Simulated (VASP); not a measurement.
## LuAlAs2: single point with r2SCAN

Crystal: LuAlAs2.

```
Al As Lu
1.0
     3.88274    0.00000    0.00000
     0.00000    3.88274    0.00000
     0.00000    0.00000    5.61977
Al As Lu
1 2 1
Cartesian
  0.0000 0.0000 0.0000
  0.0000 0.0000 2.8099
  1.9414 1.9414 0.0000
  1.9414 1.9414 2.8099
```

* Program: VASP 6.6.1
* Task: single point
* Functional: r2SCAN
* Potentials or basis: VASP PAW PBE potentials, release 64 (Al, As, Lu)
* Cutoff: 660 eV
* k mesh: 4 × 4 × 4
* Occupations: fermi-dirac, width 0.02 eV
* Spin: no spin polarisation

| Quantity | Value |
| --- | --- |
| Pressure | 0.6 GPa |
| Band gap on the k mesh | zero (bands 19 and 20 overlap by 1.22 eV) |

Stress tensor (GPa, compression positive):
```
 1.20  0.00  0.00
 0.00  1.20  0.00
 0.00  0.00 -0.69
```

Levels at points of the mesh, in eV from the Fermi level:
```
           k point  band 16  band 17  band 18  band 19  band 20  band 21  band 22  band 23
(0.00, 0.00, 0.00)    -1.72    -0.76     0.29     0.63     0.63     0.75     3.11     3.11
(0.50, 0.00, 0.00)    -3.68    -2.28    -1.58    -0.13     3.16     3.73     3.86     3.90
(0.50, 0.50, 0.00)    -2.45    -2.36    -1.43    -1.43    -0.60     0.85     0.85     4.08
(0.00, 0.00, 0.50)    -1.61    -1.61    -0.16    -0.16     0.45     2.17     3.33     3.72
(0.50, 0.00, 0.50)    -2.20    -2.13    -0.56    -0.46     2.62     2.99     3.23     3.37
(0.50, 0.50, 0.50)    -4.39    -2.55    -2.55    -2.55     2.30     3.32     3.32     3.61
```

It took 4.6 min on 1 thread of AMD EPYC (Zen 3), with other jobs on the host, peak memory 0.27 GiB.

Caveat: the k points lie up to 0.40 Å⁻¹ apart, too coarse for converged energies and pressures of a metal; the PAW data sets were made with another functional, which shifts forces and pressure a little; spin-orbit coupling is left out, which moves the levels of the heavy elements.
